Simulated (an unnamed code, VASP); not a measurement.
**As in VASP and in the unnamed code**

INCAR

```
ALGO = Normal ; EDIFF = 1E-6
ENCUT = 500 ; GGA_COMPAT = False
ISIF = 2 ; ISMEAR = -1
LASPH = True ; LCHARG = False
LREAL = False ; LWAVE = False
NBANDS = 12 ; NELM = 120
PREC = Accurate ; SIGMA = 0.1
```

The input KPOINTS:

```
k-points
0
Gamma
  10 10 10
```

Contents of POSCAR:

```
As
1.0
    1.8799878575      1.0854114956      3.3276505507
   -1.8799878575      1.0854114956      3.3276505507
    0.0000000000     -2.1708229912      3.3276505507
As
2
Direct
    0.7695128170      0.7695128170      0.7695128170
    0.2304871830      0.2304871830      0.2304871830
```

Input for the unnamed code:

```yaml
crystal:
  lattice:
    - [1.8799878575, 1.0854114956, 3.3276505507]
    - [-1.8799878575, 1.0854114956, 3.3276505507]
    - [0.0, -2.1708229912, 3.3276505507]
  atoms:
    - { symbol: As, position: [0.769512817, 0.769512817, 0.769512817] }
    - { symbol: As, position: [0.230487183, 0.230487183, 0.230487183] }
hamiltonian:
  xc: lda
  pseudopotentials:
    kind: paw
    paw:
      As: "pseudopotentials/As.paw"
basis:
  ecutwfc: 420
  fft_grid_basis: typed
kpoints:
  mp_grid: { grid: [10, 10, 10], shift: [0, 0, 0] }
magnetization:
  spin_polarized: false
scf:
  occupations: { method: fermi_dirac, width: 0.1 }
  lower_state_search: "off"
output:
  stress: true
  write_density: true
  write_potential: true
  elf: true
  volumetric_format: npy
```

Alike in both runs: task single point; functional LDA; k mesh 10 × 10 × 10; occupations fermi-dirac, width 0.1 eV; no spin polarisation.

|  | VASP | unnamed code |
| --- | --- | --- |
| version | VASP 6.6.1 | unnamed code |
| potentials or method | VASP PAW LDA potentials, release 64 (As), cutoff 500 eV | plane waves (420 eV) with PAW, scalar-relativistic |
| valence electrons in the cell | 10 | 30 |

|  | VASP | unnamed code | unnamed code less VASP |
| --- | --- | --- | --- |
| pressure (GPa) | 0.5 | 0.0 | -0.45 |
| traceless stress, the component that is largest in VASP (GPa) | -0.10 | 0.01 | +0.117 |

LDA's correlation is that of Perdew and Zunger in VASP and of Perdew and Wang (1992) in the unnamed code. VASP's potentials hold 10 valence electrons a cell and the unnamed code's 30, so a difference there can come from the potentials and not from the codes.

How long it took:

|  | VASP | unnamed code |
| --- | --- | --- |
| wall time | not given | 3.7 s |
| run on | 1 core | 2 threads |
| processor | Intel Xeon Platinum 8375C (Ice Lake) | Arm Neoverse V1 |
| launch command | `mpirun -np 1 vasp_std > vasp.out` | `dft run input.yaml --threads 2 --pin off --max-ram 5120MiB --backend cpu --events-out ev --progress --plain --runs-dir out` |

Each time is that of a single run on a shared host, so it is rough. A time includes anything else that the run computed. The unnamed code was a development build. These times show the scale of the cost.
